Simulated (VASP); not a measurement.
The system is N.

```xyz
4
Lattice="5.6490 0.0000 0.0000 0.0000 5.6490 0.0000 0.0000 0.0000 5.6490" Properties=species:S:1:pos:R:3 pbc="T T T"
N     0.1695    0.1695    0.1695
N     2.6550    5.4795    2.9940
N     2.9940    2.6550    5.4795
N     5.4795    2.9940    2.6550
```

Base run:

```yaml
Program: VASP 6.6.1
Functional: LDA
Potentials_or_basis: VASP PAW LDA potentials, release 64 (N)
Cutoff: 600 eV
k_mesh: 4 × 4 × 4
Occupations: gaussian, width 0.1 eV
Spin: collinear spin, ferromagnetic start
Starting_moments: "[1.0, 1.0, 1.0, 1.0] μB"
```

Its results: band gap on the k mesh 2.76 eV (least direct gap 2.83 eV); pressure -0.3 GPa; largest force 0.005 eV/Å.

Task: The run is repeated on the same cell with these changes: spin from collinear spin, ferromagnetic start to no spin polarisation; further incar settings from ALGO = Normal; EDIFF = 1e-06; NBANDS = 22 to ALGO = Normal; EDIFF = 1e-06; NBANDS = 18. What comes out?

Result: Band gap on the k mesh zero (bands 10 and 11 overlap by 0.16 eV); pressure -4.5 GPa; largest force 0.392 eV/Å.

Caveats: the nearest neighbours stand farther apart than a usual bond; the cell stands under tension (at least some runs).

A k mesh can miss the band edges.

Of two timed runs behind this (LDA single point; inputs of 4 atoms), the shorter took 25 s of wall time and the longer 80 s, on one MPI rank of Intel Xeon 8481C. Launch command: `mpirun -np 1 vasp_std > vasp.out`. The hosts were shared with other jobs, which can slow a run.
